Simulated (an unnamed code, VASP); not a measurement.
Mg3CdTe4: VASP beside the unnamed code

The input INCAR:

```
  ALGO = Normal
  EDIFF = 1E-6
  EDIFFG = -0.01
  ENCUT = 520
  GGA = PE
  IBRION = 2
  ISIF = 2
  ISMEAR = 0
  LASPH = T
  LCHARG = F
  LREAL = F
  LWAVE = F
  NELM = 100
  NSW = 50
  PREC = Accurate
  SIGMA = 0.02
```

File KPOINTS:

```
k-points
0
Gamma
  4 4 4
```

POSCAR

```
Mg3CdTe4
1.0
    6.3337038641      0.0000000000      0.0000000000
    0.0000000000      6.3337038641      0.0000000000
    0.0000000000      0.0000000000      6.3337038641
Mg Cd Te
3 1 4
Direct
    0.0000000000      0.0000000000      0.5000000000
    0.0000000000      0.5000000000      0.0000000000
    0.5000000000      0.0000000000      0.0000000000
    0.5000000000      0.5000000000      0.5000000000
    0.7535777648      0.7535777648      0.7535777648
    0.7535777648      0.2464222352      0.2464222352
    0.2464222352      0.7535777648      0.2464222352
    0.2464222352      0.2464222352      0.7535777648
```

Input for the unnamed code:

```yaml
crystal:
  lattice:
    - [6.3337038641, 0.0, 0.0]
    - [0.0, 6.3337038641, 0.0]
    - [0.0, 0.0, 6.3337038641]
  atoms:
    - { symbol: Mg, position: [0.0, 0.0, 0.5] }
    - { symbol: Mg, position: [0.0, 0.5, 0.0] }
    - { symbol: Mg, position: [0.5, 0.0, 0.0] }
    - { symbol: Cd, position: [0.5, 0.5, 0.5] }
    - { symbol: Te, position: [0.7535777648, 0.7535777648, 0.7535777648] }
    - { symbol: Te, position: [0.7535777648, 0.2464222352, 0.2464222352] }
    - { symbol: Te, position: [0.2464222352, 0.7535777648, 0.2464222352] }
    - { symbol: Te, position: [0.2464222352, 0.2464222352, 0.7535777648] }
basis:
  ecutwfc: 420
kpoints:
  mp_grid: { grid: [4, 4, 4] }
hamiltonian:
  xc: pbe
scf:
  occupations: { method: gaussian, width: 0.02 }
output:
  forces: true
  stress: true
  eigenvalues: true
relax:
  adjacent_minimum: "off"
  f_tol: 0.01
  max_steps: 30
```

Alike in both runs: task relaxation of the atoms; functional PBE; k mesh 4 × 4 × 4; occupations gaussian, width 0.02 eV; no spin polarisation.

|  | VASP | unnamed code |
| --- | --- | --- |
| version | VASP 6.6.1 | unnamed code |
| potentials or method | VASP PAW PBE potentials, release 64 (Mg, Cd, Te) | scalar-relativistic, plane waves, PAW |
| plane-wave cutoff (eV) | 520 | 420 |
| valence electrons in the cell | 42 | 114 |

```tsv
	VASP	unnamed code	unnamed code less VASP
gap on the k mesh at the Fermi level, each at its own relaxed structure (eV)	2.08	2.09	+0.008
```

VASP's potentials hold 42 valence electrons a cell and the unnamed code's 114, so a difference there can come from the potentials and not from the codes. The unnamed code's warnings: stress scf threshold loose.

Spin-orbit coupling is off throughout.

Cost of the runs:

|  | VASP | unnamed code |
| --- | --- | --- |
| wall time | not given | 65 s |
| run on | 1 core | 1 thread |
| processor | Intel Xeon 8481C | Intel Xeon at 2.5 GHz (Skylake/Cascade Lake) |
| launch command | `mpirun -np 1 vasp_std > vasp.out` | `dft run input.yaml --threads 1 --pin off --max-ram 2560MiB --backend cpu --events-out ev --progress --plain --runs-dir out` |

Each run was timed once on a host shared with other jobs, which can slow it. The unnamed code's time covers its whole relaxation, of 3 steps. The unnamed code was a development build. These times show the scale of the cost.
